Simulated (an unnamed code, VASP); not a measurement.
**SbTe2O3 in VASP and in the unnamed code**

File INCAR:

```
SYSTEM = SbTe2O3
  ALGO = Normal
  EDIFF = 1E-6
  EDIFFG = -0.04
  ENCUT = 600
  GGA = PE
  IBRION = 2
  ISIF = 3
  ISMEAR = 0
  LASPH = .True.
  LCHARG = .False.
  LREAL = .False.
  LWAVE = .False.
  NELM = 100
  NSW = 90
  PREC = Accurate
  SIGMA = 0.1
```

The input KPOINTS:

```
k-points
0
Gamma
  4 4 4
  0 0 0
```

File POSCAR:

```
SbTe2O3
1.0
   -3.3102654900      3.3102654900      3.0924663400
    3.3102654900     -3.3102654900      3.0924663400
    3.3102654900      3.3102654900     -3.0924663400
Sb Te O
1 2 3
Direct
    0.5000000000      0.5000000000      0.0000000000
    0.7500000000      0.2500000000      0.5000000000
    0.2500000000      0.7500000000      0.5000000000
    0.5000000000      0.0000000000      0.5000000000
    0.0000000000      0.5000000000      0.5000000000
    0.0000000000      0.0000000000      0.0000000000
```

Input for the unnamed code:

```yaml
crystal:
  lattice:
    - [-3.31026549, 3.31026549, 3.09246634]
    - [3.31026549, -3.31026549, 3.09246634]
    - [3.31026549, 3.31026549, -3.09246634]
  atoms:
    - { symbol: Sb, position: [0.5, 0.5, 0.0] }
    - { symbol: Te, position: [0.75, 0.25, 0.5] }
    - { symbol: Te, position: [0.25, 0.75, 0.5] }
    - { symbol: O, position: [0.5, 0.0, 0.5] }
    - { symbol: O, position: [0.0, 0.5, 0.5] }
    - { symbol: O, position: [0.0, 0.0, 0.0] }
basis:
  ecutwfc: 420
kpoints:
  mp_grid: { grid: [4, 4, 4] }
hamiltonian:
  xc: pbe
scf:
  occupations: { method: gaussian, width: 0.1 }
  lower_state_search: "off"
output:
  forces: true
  stress: true
  eigenvalues: true
relax:
  adjacent_minimum: "off"
  f_tol: 0.04
  max_steps: 70
  cell: { stress_tol: 0.4 }
```

Alike in both runs: task relaxation of cell and atoms; functional PBE; k mesh 4 × 4 × 4; occupations gaussian, width 0.1 eV; no spin polarisation.

```csv
,VASP,unnamed code
version,VASP 6.6.1,unnamed code
potentials or method,"VASP PAW PBE potentials, release 64 (Sb, Te, O)","scalar-relativistic, plane waves, PAW"
plane-wave cutoff (eV),600,420
valence electrons in the cell,35,65
```

|  | VASP | unnamed code | unnamed code less VASP |
| --- | --- | --- | --- |
| gap on the k mesh at the Fermi level, each at its own relaxed structure (eV) | none | none | - |
| relaxed volume (Å³/atom) | 17.12 | 17.38 | +0.260 |
| relaxed length of the cell vector where the two differ most in proportion (Å) | 5.562 | 5.669 | +0.1065 |

A gap of «none» marks a metal or a gap that the smearing closes. VASP's potentials hold 35 valence electrons a cell and the unnamed code's 65, so a difference there can come from the potentials and not from the codes.

Spin-orbit coupling is off throughout. Noted on VASP's run: the volume moved by over 15 %.

Cost of the runs:

|  | VASP | unnamed code |
| --- | --- | --- |
| wall time | not given | 191 s |
| run on | 1 core | 1 thread |
| processor | Intel Xeon Platinum 8259CL (Skylake/Cascade Lake) | Intel Xeon at 2.5 GHz (Skylake/Cascade Lake) |
| launch command | `mpirun -np 1 vasp_std > vasp.out` | `dft run input.yaml --threads 1 --pin off --max-ram 2560MiB --backend cpu --events-out ev --progress --plain --runs-dir out` |

Each run was timed once on a shared host, so it is rough. The unnamed code's time covers its whole relaxation, of 23 steps. The unnamed code was a development build. These times show the scale of the cost.
